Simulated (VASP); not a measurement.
Here is a VASP 6.6.1 calculation.

The input INCAR:

```
SYSTEM = MnO2
ALGO = Normal
EDIFF = 1E-6
ENCUT = 600
GGA = CA
GGA_COMPAT = .FALSE.
ISIF = 2
ISMEAR = 0
ISPIN = 2
LASPH = .TRUE.
LCHARG = .FALSE.
LDAU = .TRUE.
LDAUJ = 0 0
LDAUL = 2 -1
LDAUPRINT = 1
LDAUTYPE = 2
LDAUU = 4 0
LMAXMIX = 4
LORBIT = 11
LREAL = .FALSE.
LWAVE = .FALSE.
MAGMOM = 2.68 2.68 -0.08 -0.08 -0.08 -0.08
NBANDS = 38
NELM = 200
NUPDOWN = 5.4
PREC = Accurate
SIGMA = 0.05
```

KPOINTS

```
k-points
0
G
  5 5 8
  0 0 0
```

The input POSCAR:

```
MnO2
1.0
    4.3959987700      0.0000000000      0.0000000000
    0.0000000000      4.3959987700      0.0000000000
    0.0000000000      0.0000000000      2.8709991900
Mn O
2 4
Direct
    0.0000000000      0.0000000000      0.0000000000
    0.5000000000      0.5000000000      0.5000000000
    0.3020000000      0.3020000000      0.0000000000
    0.1980000000      0.8020000000      0.5000000000
    0.6980000000      0.6980000000      0.0000000000
    0.8020000000      0.1980000000      0.5000000000
```

Potentials or basis: VASP PAW LDA potentials, release 64 (Mn_pv, O).

Launch:

```sh
$ cat potpaw_LDA.64/Mn_pv/POTCAR potpaw_LDA.64/O/POTCAR > POTCAR
$ mpirun -np 1 vasp_std > vasp.out
```

Problem. Predict the pressure.

Solution. -7.0 GPa.

Problem. Estimate the largest force.

Solution. 0.390 eV/Å.

Forces on the atoms (eV/Å):
```
Mn   0.000  0.000  0.000
Mn   0.000  0.000  0.000
O    0.276  0.276  0.000
O   -0.276  0.276  0.000
O   -0.276 -0.276  0.000
O    0.276 -0.276  0.000
```

Caveat: the cell stands under tension; the total moment is fixed, so each spin has its own Fermi level and the state may be an excited one.

Run time: the LDA+U single point behind this (6 atoms in its input) needed 3.6 min of wall time on one MPI rank of virtual AMD Turin. The host was shared, so the time is rough.
